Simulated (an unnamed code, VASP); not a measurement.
## Sn in VASP and in the unnamed code

The input INCAR:

```
ALGO = Normal ; EDIFF = 1E-7
ENCUT = 520 ; ISIF = 2
ISMEAR = -1 ; LASPH = T
LCHARG = F ; LREAL = F
LWAVE = F ; NBANDS = 13
NELM = 60 ; PREC = Accurate
SIGMA = 0.1
```

File KPOINTS:

```
k-points
0
Gamma
  13 13 13
```

Contents of POSCAR:

```
Sn
1.0
   -1.7749292407      1.7749292407      1.7749292407
    1.7749292407     -1.7749292407      1.7749292407
    1.7749292407      1.7749292407     -1.7749292407
Sn
1
Direct
    0.0000000000      0.0000000000      0.0000000000
```

Input for the unnamed code:

```yaml
crystal:
  lattice:
    - [-1.7749292407, 1.7749292407, 1.7749292407]
    - [1.7749292407, -1.7749292407, 1.7749292407]
    - [1.7749292407, 1.7749292407, -1.7749292407]
  atoms:
    - { symbol: Sn, position: [0.0, 0.0, 0.0] }
hamiltonian:
  xc: lda
  pseudopotentials:
    kind: paw
    paw:
      Sn: "pseudopotentials/Sn.paw"
basis:
  ecutwfc: 420
  fft_grid_basis: typed
kpoints:
  mp_grid: { grid: [13, 13, 13], shift: [0, 0, 0] }
magnetization:
  spin_polarized: false
scf:
  occupations: { method: fermi_dirac, width: 0.1 }
  lower_state_search: "off"
output:
  stress: true
  write_density: true
  write_potential: true
  elf: true
  volumetric_format: npy
```

Alike in both runs: task single point; functional LDA; k mesh 13 × 13 × 13; occupations fermi-dirac, width 0.1 eV; no spin polarisation.

|  | VASP | unnamed code |
| --- | --- | --- |
| version | VASP 6.6.1 | unnamed code |
| potentials or method | VASP PAW LDA potentials, release 64 (Sn_d), cutoff 520 eV | plane waves (420 eV) with PAW, scalar-relativistic |
| valence electrons in the cell | 14 | 14 |

VASP gave:

| Item | Value |
| --- | --- |
| pressure (GPa) | 10.7 |

Q: Which values does the unnamed code return?

A: Pressure (GPa): 10.6.

LDA's correlation is that of Perdew and Zunger in VASP and of Perdew and Wang (1992) in the unnamed code.

Run times:

- unnamed code: 1.4 s of wall time on 2 threads of an Arm Neoverse V2.

Each run was timed once on a host shared with other jobs, which can slow it. A run may also have computed things that aren't shown. The unnamed code was a development build. These times show the scale of the cost.
